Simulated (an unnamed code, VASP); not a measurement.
Two plane-wave programs on Al2O3

```
Al O
1.0
     2.36435    1.36506    4.29655
    -2.36435    1.36506    4.29655
     0.00000   -2.73012    4.29655
Al O
4 6
Direct
  0.35198 0.35198 0.35198
  0.14802 0.14802 0.14802
  0.64802 0.64802 0.64802
  0.85198 0.85198 0.85198
  0.55583 0.94417 0.25000
  0.25000 0.55583 0.94417
  0.94417 0.25000 0.55583
  0.44417 0.05583 0.75000
  0.75000 0.44417 0.05583
  0.05583 0.75000 0.44417
```

Alike in both runs: functional LDA; k mesh 6 × 6 × 6; occupations gaussian, width 0.02 eV; no spin polarisation.

The unnamed code relaxed the structure, and its values are those at the end. VASP's run is a single point on that final structure, the one shown.

|  | VASP | unnamed code |
| --- | --- | --- |
| version | VASP 6.6.1 | unnamed code |
| potentials or method | VASP PAW LDA potentials, release 64 (Al, O), cutoff 520 eV | scalar-relativistic, plane waves, PAW |
| valence electrons in the cell | 48 | 48 |

VASP gave:

| Item | Value |
| --- | --- |
| gap on the k mesh at the Fermi level (eV) | 6.45 |
| least direct gap on the mesh (eV) | 6.45 |
| pressure (GPa) | 1.0 |

Question: Which values does the unnamed code return?

Answer: gap on the k mesh at the Fermi level (eV): 6.44; least direct gap on the mesh (eV): 6.44; pressure (GPa): 0.0.

LDA's correlation is that of Perdew and Zunger in VASP and of Perdew and Wang (1992) in the unnamed code.

How long it took:

- unnamed code: 3.6 s of wall time on 8 threads of an Intel Xeon 6975P-C (Granite Rapids), started by `dft run input.yaml --threads 8 --pin off --max-ram 22528MiB --backend cpu --events-out ev --progress --plain --runs-dir out`.

Each time is that of a single run on a host shared with other jobs, which can slow it. The unnamed code's time covers its whole relaxation, of 8 steps. The unnamed code was a development build.
